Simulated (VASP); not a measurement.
Wanted: the native input for a VASP 6.6.1 run.

```yaml
Task: single point
Functional: PBE
Potentials_or_basis: VASP PAW PBE potentials, release 64 (Ti_sv, Cd, C, N)
Cutoff: 520 eV
k_mesh: 4 × 4 × 4
Occupations: gaussian, width 0.1 eV
Spin: collinear spin
Starting_moments: "[1.0, 0.0, 0.0, 0.0, 0.0, 0.0, 0.0, 0.0, 0.0, 0.0] μB"
Dipole_correction: no
Further_INCAR_settings: ALGO = Normal; EDIFF = 1e-07; NBANDS = 45
```

The structure of TiCdC4N4 lies in POSCAR:

```
TiCdC4N4
1.0
    6.0107936500      0.0000000000      0.0000000000
    0.0000000000      6.0107936500      0.0000000000
    0.0000000000      0.0000000000      6.0107936500
Ti Cd C N
1 1 4 4
Direct
    0.0000000000      0.0000000000      0.0000000000
    0.5000000000      0.5000000000      0.5000000000
    0.1861492700      0.1861492700      0.1861492700
    0.1861492700      0.8138507300      0.8138507300
    0.8138507300      0.1861492700      0.8138507300
    0.8138507300      0.8138507300      0.1861492700
    0.2985304000      0.2985304000      0.2985304000
    0.2985304000      0.7014696000      0.7014696000
    0.7014696000      0.2985304000      0.7014696000
    0.7014696000      0.7014696000      0.2985304000
```

One way to write it, as run:

INCAR

```
PREC = Accurate
ENCUT = 520
EDIFF = 1E-7
ISMEAR = 0
SIGMA = 0.1
LREAL = False
LASPH = True
NELM = 150
ALGO = Normal
ISIF = 2
LWAVE = False
LCHARG = False
ISPIN = 2
MAGMOM = 1 0 0 0 0 0 0 0 0 0
LORBIT = 11
LMAXMIX = 4
GGA = PE
NBANDS = 45
```

KPOINTS

```
Automatic mesh
0
Gamma
  4 4 4
```

Potentials or basis: VASP PAW PBE potentials, release 64 (Ti_sv, Cd, C, N).

Command:

```console
$ cat potpaw_PBE.64/Ti_sv/POTCAR potpaw_PBE.64/Cd/POTCAR potpaw_PBE.64/C/POTCAR potpaw_PBE.64/N/POTCAR > POTCAR
$ mpirun -np 1 vasp_std > vasp.out
```

Results of the run:

The pressure is 9.1 GPa and the largest force is 1.966 eV/Å. The band gap on the k mesh is 0.71 eV (least direct gap 0.76 eV) and the net moment is 2.00 μB per cell. The site moments are Ti +1.09; Cd +0.01; C -0.01; N +0.09 μB. The valence electrons inside the program's atomic spheres are Ti 10.71; Cd 10.39; C 2.65; N 3.89.

Caveat: the cell stands under pressure; forces of over 1 eV/Å act on the atoms, so gaps and moduli don't describe the material at rest.

It took 3.4 min on 1 thread of Intel(R) Xeon(R) Platinum 8488C (Sapphire Rapids), on a shared host, peak memory 0.5 GiB.
